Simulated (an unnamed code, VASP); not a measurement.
## HfO2: VASP beside the unnamed code

```
Hf O
1.0
     3.57682    0.00000    0.00000
     0.00000    3.57682    0.00000
     0.00000    0.00000    5.20267
Hf O
2 4
Direct
  0.50000 0.50000 0.50000
  0.00000 0.00000 0.00000
  0.00000 0.50000 0.69616
  0.50000 0.00000 0.80384
  0.50000 0.00000 0.30384
  0.00000 0.50000 0.19616
```

Alike in both runs: functional r2SCAN; k mesh 6 × 6 × 6; occupations gaussian, width 0.02 eV; no spin polarisation.

The unnamed code relaxed the structure, and its values are those at the end. VASP's run is a single point on that final structure, the one shown.

|  | VASP | unnamed code |
| --- | --- | --- |
| version | VASP 6.6.1 | unnamed code |
| potentials or method | VASP PAW PBE potentials, release 64 (Hf_pv, O) | scalar-relativistic, plane waves, PAW |
| plane-wave cutoff (eV) | 520 | 500 |
| valence electrons in the cell | 44 | 76 |

```csv
,VASP,unnamed code,unnamed code less VASP
gap on the k mesh at the Fermi level (eV),5.24,5.26,+0.023
least direct gap on the mesh (eV),5.32,5.33,+0.015
pressure (GPa),-3.6,0.0,+3.56
rms of the force components (eV/Å),0.032,0.000,-0.0318
```

VASP's potentials were made for PBE, not for r2SCAN. VASP's potentials hold 44 valence electrons a cell and the unnamed code's 76, so a difference there can come from the potentials and not from the codes.

Neither program's run includes spin-orbit coupling.

Run times:

|  | VASP | unnamed code |
| --- | --- | --- |
| wall time | not given | 53 s |
| run on | 1 core | 1 thread |
| processor | AMD EPYC 7R43 (Zen 3) | Intel Xeon 6975P-C (Granite Rapids) |
| launch command | `mpirun -np 1 vasp_std > vasp.out` | `dft run input.yaml --threads 1 --pin off --max-ram 2560MiB --backend cpu --events-out ev --progress --plain --runs-dir out` |

Each time is that of a single run on a shared host, so it is rough. The unnamed code's time covers its whole relaxation, of 7 steps. The unnamed code was a development build.
